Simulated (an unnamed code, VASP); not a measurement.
## TaN in VASP and in the unnamed code

INCAR

```
SYSTEM = TaN
  PREC = Accurate
  ENCUT = 600
  EDIFF = 1E-6
  ISMEAR = 0
  SIGMA = 0.15
  LREAL = .False.
  LASPH = .True.
  NELM = 120
  ALGO = Normal
  ISIF = 2
  LWAVE = .False.
  LCHARG = .False.
  GGA = CA
  NBANDS = 16
  GGA_COMPAT = .False.
```

The input KPOINTS:

```
Automatic mesh
0
Gamma
  18 18 18
  0 0 0
```

POSCAR

```
TaN
1.0
    0.0000000000      2.1738356505      2.1738356505
    2.1738356505      0.0000000000      2.1738356505
    2.1738356505      2.1738356505      0.0000000000
Ta N
1 1
Direct
    0.5000000000      0.5065165242      0.5000000000
    0.0000000000     -0.0841829970      0.0000000000
```

Input for the unnamed code:

```yaml
crystal:
  lattice:
    - [0.0, 2.1738356505, 2.1738356505]
    - [2.1738356505, 0.0, 2.1738356505]
    - [2.1738356505, 2.1738356505, 0.0]
  atoms:
    - { symbol: Ta, position: [0.5, 0.5065165242, 0.5] }
    - { symbol: "N", position: [0.0, -0.084182997, 0.0] }
basis:
  ecutwfc: 520.0
kpoints:
  mp_grid: { grid: [18, 18, 18] }
hamiltonian:
  xc: lda
  pseudopotentials: { kind: paw, paw: { folder: soft_1 } }
scf:
  occupations: { method: gaussian, width: 0.15 }
output:
  forces: true
  stress: true
  eigenvalues: true
```

Change from the starting cell: mode 4 frozen in at -0.183 Å and mode 6 at -0.183 Å (largest displacements).

Alike in both runs: task single point; functional LDA; k mesh 18 × 18 × 18; occupations gaussian, width 0.15 eV; no spin polarisation.

```csv
,VASP,unnamed code
version,VASP 6.6.1,unnamed code
potentials or method,"VASP PAW LDA potentials, release 64 (Ta_sv_GW, N), cutoff 600 eV","scalar-relativistic, plane waves, PAW"
valence electrons in the cell,18,18
```

The unnamed code gave:

* gap on the k mesh at the Fermi level (eV): none
* pressure (GPa): 14.2
* traceless stress, the component that is largest in VASP (GPa): -14.14
* rms of the force components (eV/Å): 1.806

Task: Which values does VASP return?

Result: gap on the k mesh at the Fermi level (eV): none; pressure (GPa): 15.7; traceless stress, the component that is largest in VASP (GPa): -14.32; rms of the force components (eV/Å): 1.835.

LDA's correlation is that of Perdew and Zunger in VASP and of Perdew and Wang (1992) in the unnamed code. Atom by atom the forces differ by 0.029 eV/Å (rms over components). A gap of «none» marks a metal or a gap that the smearing closes.

Neither program's run includes spin-orbit coupling.

Run times:

- unnamed code: 18 s of wall time on 1 thread of an AMD EPYC 7R43 (Zen 3), started by `dft run input.yaml --threads 1 --pin off --max-ram 2048MiB --backend cpu --events-out ev --progress --plain --runs-dir out`.

Each time is that of a single run on a shared host, so it is rough. A time includes anything else that the run computed. The unnamed code was a development build.
